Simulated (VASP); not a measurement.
# Na (Im-3m) in VASP: relaxation of cell and atoms with revPBE

Aim: the relaxation of cell and atoms of Na with revPBE.

Program: VASP 6.6.1. These are calculated values, not measurements. Logs are shortened: lines on timing, memory, paths and dates and some standing lists are left out, and cuts for length are marked.

### Step 1. The cell of the first run

It takes space group Im-3m (No. 229, cubic). The conventional cell has a = 4.282 Å, b = 4.282 Å, c = 4.282 Å, α = 90.00°, β = 90.00°, γ = 90.00°. Na (site symmetry m-3m) has 14 Na at 3.71 to 4.28 Å within 4.9 Å.

### Step 2. Relaxation of cell and atoms, revPBE

INCAR reads:

```
SYSTEM = Na
  PREC = Accurate
  ENCUT = 500
  EDIFF = 1E-7
  ISMEAR = -1
  SIGMA = 0.05
  LREAL = .False.
  LASPH = .True.
  NELM = 120
  ALGO = Normal
  ISIF = 3
  LWAVE = .False.
  LCHARG = .False.
  GGA = RE
  IBRION = 2
  NSW = 80
  EDIFFG = -0.02
  GGA_COMPAT = .False.
  NELMIN = 4
```

KPOINTS reads:

```
regular mesh
0
Gamma
  8 8 8
  0 0 0
```

POSCAR reads:

```
Na
1.0
   -2.1410000000      2.1410000000      2.1410000000
    2.1410000000     -2.1410000000      2.1410000000
    2.1410000000      2.1410000000     -2.1410000000
Na
1
Direct
    0.0000000000      0.0000000000      0.0000000000
```

Potentials or basis: VASP PAW PBE potentials, release 64 (Na_pv).

Run with:

```sh
$ cat potpaw_PBE.64/Na_pv/POTCAR > POTCAR
$ mpirun -np 1 vasp_std > vasp.out
```

OUTCAR:

```text
SYSTEM = Na
   PREC = Accurate
   ENCUT = 500
   EDIFF = 1E-7
   ISMEAR = -1
   LREAL = .False.
   LASPH = .True.
   NELM = 120
   ISIF = 3
   GGA = RE
   IBRION = 2
   NSW = 80
   EDIFFG = -0.02
   NELMIN = 4

 ion  position               nearest neighbor table
   1  0.000  0.000  0.000-

  LATTYP: Found a body centered cubic cell.
 ALAT       =     4.2820000000

  Lattice vectors:

 A1 = (  -2.1410000000,   2.1410000000,   2.1410000000)
 A2 = (   2.1410000000,  -2.1410000000,   2.1410000000)
 A3 = (   2.1410000000,   2.1410000000,  -2.1410000000)

Analysis of symmetry for initial positions (statically):
=====================================================================
 Subroutine PRICEL returns:
 Original cell was already a primitive cell.

 Routine SETGRP: Setting up the symmetry group for a
 body centered cubic supercell.

 Subroutine GETGRP returns: Found 48 space group operations
 (whereof 48 operations were pure point group operations)
 out of a pool of 48 trial point group operations.

The static configuration has the point symmetry O_h .

Analysis of symmetry for dynamics (positions and initial velocities):
=====================================================================
 Subroutine PRICEL returns:
 Original cell was already a primitive cell.

 Routine SETGRP: Setting up the symmetry group for a
 body centered cubic supercell.

 Subroutine GETGRP returns: Found 48 space group operations
 (whereof 48 operations were pure point group operations)
 out of a pool of 48 trial point group operations.

The dynamic configuration has the point symmetry O_h .

 Subroutine INISYM returns: Found 48 space group operations
 (whereof 48 operations are pure point group operations),
 and found     1 'primitive' translations

----------------------------------------------------------------------------------------

                                     Primitive cell

  volume of cell :      39.2564

  direct lattice vectors                    reciprocal lattice vectors
    -2.141000000  2.141000000  2.141000000     0.000000000  0.233535731  0.233535731
     2.141000000 -2.141000000  2.141000000     0.233535731  0.000000000  0.233535731
     2.141000000  2.141000000 -2.141000000     0.233535731  0.233535731  0.000000000

  length of vectors
     3.708320779  3.708320779  3.708320779     0.330269398  0.330269398  0.330269398

  position of ions in fractional coordinates (direct lattice)
     0.000000000  0.000000000  0.000000000

  ion indices of the primitive-cell ions
   primitive index   ion index
                 1           1

----------------------------------------------------------------------------------------

 KPOINTS: regular mesh

Automatic generation of k-mesh.
 Grid dimensions read from file:
 generate k-points for:    8    8    8

 Generating k-lattice:

  Cartesian coordinates                     Fractional coordinates (reciprocal lattice)
     0.000000000  0.029191966  0.029191966     0.125000000  0.000000000  0.000000000
     0.029191966  0.000000000  0.029191966     0.000000000  0.125000000  0.000000000
     0.029191966  0.029191966  0.000000000     0.000000000  0.000000000  0.125000000

  Length of vectors
     0.041283675  0.041283675  0.041283675

  Shift w.r.t. Gamma in fractional coordinates (k-lattice)
     0.000000000  0.000000000  0.000000000

 Subroutine IBZKPT returns following result:
 ===========================================

 Found     29 irreducible k-points:

 Following reciprocal coordinates:
            Coordinates               Weight
  0.000000  0.000000  0.000000      1.000000
  0.125000  0.000000  0.000000     12.000000
  0.250000  0.000000  0.000000     12.000000
  0.375000  0.000000  0.000000     12.000000
  0.500000  0.000000  0.000000      6.000000
  0.125000  0.125000  0.000000     24.000000
[... 16 lines left out ...]
 -0.250000  0.250000  0.250000      6.000000
 -0.375000  0.375000  0.250000     24.000000
 [... further k-points ...]
   k-points           NKPTS =     29   k-points in BZ     NKDIM =     29   number of bands    NBANDS=      7
   number of dos      NEDOS =    301   number of ions     NIONS =      1
   total plane-waves  NPLWV =  21952
   dimension x,y,z NGX =    28 NGY =   28 NGZ =   28
   dimension x,y,z NGXF=    56 NGYF=   56 NGZF=   56
   ions per type =               1
   NGX,Y,Z   is equivalent  to a cutoff of  12.55, 12.55, 12.55 a.u.
   NGXF,Y,Z  is equivalent  to a cutoff of  25.11, 25.11, 25.11 a.u.
 SYSTEM =  Na
   PREC   = accura    normal or accurate (medium, high low for compatibility)
   ISTART =      0    job   : 0-new  1-cont  2-samecut
   ICHARG =      2    charge: 1-file 2-atom 10-const
   ISPIN  =      1    spin polarized calculation?
   LNONCOLLINEAR =      F non collinear calculations
   LSORBIT =      F    spin-orbit coupling
   LASPH  =      T    aspherical Exc in radial PAW
   ENCUT  =  500.0 eV  36.75 Ry    6.06 a.u.   6.76  6.76  6.76*2*pi/ulx,y,z
   NELM   =    120;   NELMIN=  4; NELMDL= -5     # of ELM steps
   EDIFF  = 0.1E-06   stopping-criterion for ELM
   LREAL  =      F    real-space projection
   EDIFFG = -.2E-01   stopping-criterion for IOM
   NSW    =     80    number of steps for IOM
   IBRION =      2    ionic relax: 0-MD 1-quasi-New 2-CG
   NFREE  =      1    steps in history (QN), initial steepest desc. (CG)
   ISIF   =      3    stress and relaxation
   ISYM   =      2    0-nonsym 1-usesym 2-fastsym
   POTIM  = 0.5000    time-step for ionic-motion
   TEBEG  =    0.0;   TEEND  =   0.0 temperature during run
   PSTRESS=    0.0 pullay stress
   NELECT =       7.0000    total number of electrons
   NUPDOWN=      -1.0000    fix difference up-down
   EMIN   =  10.00;   EMAX   =-10.00  energy-range for DOS
   EFERMI =   0.00;   METHOD = LEGACY
   ISMEAR =    -1;   SIGMA  =   0.05  broadening in eV -4-tet -1-fermi 0-gaus
   EFERMI_NEDOS =   21; number of points for ismear=-14 and -15
   IALGO  =     38    algorithm
   IMIX   =      4    mixing-type and parameters
     AMIX     =   0.40;   BMIX     =  1.00
     AMIX_MAG =   1.60;   BMIX_MAG =  1.00
  volume/ion in A,a.u.               =      39.26       264.91
  Fermi-wavevector in a.u.,A,eV,Ry     =   0.921448  1.741284 11.552251  0.849066
  Thomas-Fermi vector in A             =   2.046866
   LORBIT       =      0    0 simple, 1 ext, 2 COOP (PROOUT), +10 PAW based schemes
   GGA     = RE    functional components
   LHFCALC =     F    Hartree Fock is set to
   AEXX    =    0.0000 exact exchange contribution
   IVDW    =     0    specifies the selected vdW correction
   LEPSILON=     F    determine dielectric tensor
   LRPA    =     F    only Hartree local field effects (RPA)
 conjugate gradient relaxation of ions
 non-spin polarized calculation
  energy-cutoff  :      500.00
  volume of cell :       39.26
 maximum number of plane-waves:      1009
   NGX = 13   NGY = 13   NGZ = 13

 number of electron       7.0000011 magnetization

 Free energy of the ion-electron system (eV)
  ---------------------------------------------------
  ext. energy  EPLUGINS =         0.00000000
  ---------------------------------------------------
  free energy    TOTEN  =        -1.19650545 eV

  energy without entropy =       -1.19050563  energy(sigma->0) =       -1.19350554

 E-fermi :   0.3462     XC(G=0):  -6.2343

 val. band max:        0.2018510455   @ k =   0.2500   0.2500   0.0000
 cond. band min:       0.4458748571   @ k =   0.3750   0.1250   0.0000
 fundamental gap:      0.2440238116
 Fermi energy:         0.3461573773

 k-point     1 :       0.0000    0.0000    0.0000
  band No.  band energies     occupation
      1     -24.6862      2.00000
      2     -24.6862      2.00000
      3     -24.6862      2.00000
      4      -2.8806      2.00000
      5      11.6796      0.00000
      6      11.6796      0.00000
      7      11.6796      0.00000

 k-point     2 :       0.1250    0.0000    0.0000
  band No.  band energies     occupation
      1     -24.6905      2.00000
      2     -24.6877      2.00000
      3     -24.6862      2.00000
      4      -2.6167      2.00000
      5       9.1141      0.00000
      6      10.4667      0.00000
      7      10.8648      0.00000

 k-point     3 :       0.2500    0.0000    0.0000
  band No.  band energies     occupation
      1     -24.7005      2.00000
      2     -24.6911      2.00000
      3     -24.6862      2.00000
      4      -1.8328      2.00000
      5       6.0891      0.00000
      6       9.2408      0.00000
      7       9.9138      0.00000

 k-point     4 :       0.3750    0.0000    0.0000
  band No.  band energies     occupation
      1     -24.7106      2.00000
      2     -24.6946      2.00000
      3     -24.6862      2.00000
      4      -0.5512      2.00000
      5       3.4552      0.00000
      6       8.4887      0.00000
      7       9.3203      0.00000

 k-point     5 :       0.5000    0.0000    0.0000
  band No.  band energies     occupation
      1     -24.7147      2.00000
      2     -24.6960      2.00000
      3     -24.6862      2.00000
      4       0.9957      0.00000
      5       1.4578      0.00000
      6       8.2367      0.00000
      7       9.1215      0.00000
[... 161 lines left out ...]
 k-point    22 :       0.2500    0.2500    0.2500
  band No.  band energies     occupation
      1     -24.7000      2.00000
      2     -24.7000      2.00000
      3     -24.7000      2.00000
      4       2.8944      0.00000
      5       2.8944      0.00000
      6       2.8944      0.00000
      7       4.4803      0.00000

 k-point    23 :      -0.2500    0.2500    0.2500
  band No.  band energies     occupation
      1     -24.7008      2.00000
      2     -24.6963      2.00000
      3     -24.6963      2.00000
      4      -0.8045      2.00000
      5       6.6961      0.00000
      6       6.8057      0.00000
      7       6.8057      0.00000

 k-point    24 :      -0.3750    0.3750    0.2500
  band No.  band energies     occupation
      1     -24.7075      2.00000
      2     -24.7000      2.00000
      3     -24.6970      2.00000
      4       0.4532      0.21056
      5       4.3671      0.00000
      6       6.1239      0.00000
      7       6.7341      0.00000

 [... further k-points ...]
[... 5 lines left out ...]
  --------------------------------------------------------------------------------------
  -------------------------------------------------------------------------------------
  Total        0.0012049      0.0012049      0.0012049      0.0000000      0.0000000      0.0000000
  in kB        0.0491778      0.0491778      0.0491778      0.0000000      0.0000000      0.0000000
  external PRESSURE =       0.0491778 kB  Pullay stress =       0.0000000 kB

 VOLUME and BASIS-vectors are now :
 -----------------------------------------------------------------------------
  energy-cutoff  :      500.00
  volume of cell :       39.26
      direct lattice vectors                 reciprocal lattice vectors
    -2.141000000  2.141000000  2.141000000     0.000000000  0.233535731  0.233535731
     2.141000000 -2.141000000  2.141000000     0.233535731  0.000000000  0.233535731
     2.141000000  2.141000000 -2.141000000     0.233535731  0.233535731  0.000000000

 POSITION                                       TOTAL-FORCE (eV/Angst)
 -----------------------------------------------------------------------------------
      0.00000      0.00000      0.00000        -0.000000      0.000000      0.000000
 -----------------------------------------------------------------------------------
    total drift:                               -0.000000     -0.000000     -0.000000

  FREE ENERGIE OF THE ION-ELECTRON SYSTEM (eV)
  ---------------------------------------------------
  free  energy   TOTEN  =        -1.1965054529 eV

  energy  without entropy=       -1.1905056306  energy(sigma->0) =       -1.19350554

 reached required accuracy - stopping structural energy minimisation
```

It used 5.5 s of CPU time on 1 thread of Intel Xeon 8481C, with other jobs on the host.

What came out:

| Quantity | Value |
| --- | --- |
| Free energy | -1.1965 eV |
| Pressure after relaxing | 0.0 GPa |
| Band gap on the k mesh | zero (an odd number of electrons rules out a gap without spin polarisation) |

Final structure:
```yaml
crystal:
  lattice:
    - [-2.14100, 2.14100, 2.14100]
    - [2.14100, -2.14100, 2.14100]
    - [2.14100, 2.14100, -2.14100]
  atoms:
    - { symbol: Na, position: [0.00000, 0.00000, 0.00000] }
```

Caveat: the PAW data sets were made with another functional, which shifts forces and pressure a little.

The gap in the log of VASP goes by the Fermi energy; the results here count the filled bands.